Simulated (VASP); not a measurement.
Write the native input for VASP 6.6.1 that does the following.

| Property | Result |
| --- | --- |
| Task | single point |
| Functional | RPBE |
| Potentials or basis | VASP PAW PBE potentials, release 64 (Ca_sv, Se) |
| Cutoff | 400 eV |
| k mesh | 4 × 3 × 3, shifted |
| Occupations | fermi-dirac, width 0.1 eV |
| Spin | no spin polarisation |
| Dipole correction | no |
| k mesh for the DOS | 6 × 5 × 5 |
| Occupations for the DOS | tetrahedron |
| Further INCAR settings | ALGO = Normal; EDIFF = 1e-06; NBANDS = 36 |

The system is Ca3Se4.

```
Ca Se
1.0
    -2.96199    0.01371    2.92076
     3.00240   -5.83426    2.93374
     2.98051    5.83980    2.96671
Ca Se
3 4
Direct
  0.02089 0.01021 0.98314
  0.49607 0.00272 0.50767
  0.51884 0.48906 0.01026
  0.99213 0.25879 0.75712
  0.96010 0.75934 0.24870
  0.51620 0.23602 0.24862
  0.48492 0.75086 0.73936
```

One way to write it, as run:

POSCAR

```
Ca3Se4
1.0
   -2.9619920000      0.0137150000      2.9207610000
    3.0023970000     -5.8342580000      2.9337370000
    2.9805070000      5.8397970000      2.9667060000
Ca Se
3 4
Direct
    0.0208930000      0.0102080000      0.9831420000
    0.4960680000      0.0027200000      0.5076750000
    0.5188420000      0.4890590000      0.0102550000
    0.9921300000      0.2587870000      0.7571240000
    0.9600950000      0.7593440000      0.2486960000
    0.5162020000      0.2360150000      0.2486210000
    0.4849210000      0.7508640000      0.7393590000
```

INCAR.step1

```
SYSTEM = Ca3Se4
PREC = Accurate ; ENCUT = 400
EDIFF = 1E-6 ; ISMEAR = -1
SIGMA = 0.1 ; LREAL = .False.
LASPH = .True. ; NELM = 120
ALGO = Normal ; ISIF = 2
LWAVE = .False. ; LCHARG = .True.
GGA = RP ; NBANDS = 36
GGA_COMPAT = .False. ; NEDOS = 2001
LORBIT = 11
```

KPOINTS.step1

```
Automatic mesh
0
Gamma
  4 3 3
  0.5 0 0.5
```

INCAR.step2

```
SYSTEM = Ca3Se4
PREC = Accurate ; ENCUT = 400
EDIFF = 1E-6 ; ISMEAR = -5
SIGMA = 0.1 ; LREAL = .False.
LASPH = .True. ; NELM = 120
ALGO = Normal ; ISIF = 2
LWAVE = .False. ; LCHARG = .False.
GGA = RP ; LORBIT = 11
NBANDS = 36 ; NEDOS = 2001
ICHARG = 11 ; GGA_COMPAT = .False.
```

KPOINTS.step2

```
regular mesh
0
Gamma
  6 5 5
  0 0 0
```

Potentials or basis: VASP PAW PBE potentials, release 64 (Ca_sv, Se).

Run with:

```console
$ cat potpaw_PBE.64/Ca_sv/POTCAR potpaw_PBE.64/Se/POTCAR > POTCAR
$ cp INCAR.step1 INCAR
$ cp KPOINTS.step1 KPOINTS
$ mpirun -np 1 vasp_std > vasp.out
$ cp INCAR.step2 INCAR
$ cp KPOINTS.step2 KPOINTS
$ mpirun -np 1 vasp_std > vasp.out
```

Results of the run:

```
Valence electrons inside the program's atomic spheres : Ca 8.18, 8.14, 8.13; Se 3.92, 3.87, 3.82, 3.79
```

Caveat: the k points lie up to 0.38 Å⁻¹ apart.

Wall time 4.9 min on 1 thread of Intel(R) Xeon(R) Processor (Emerald Rapids), on a shared host, peak memory 0.43 GiB.
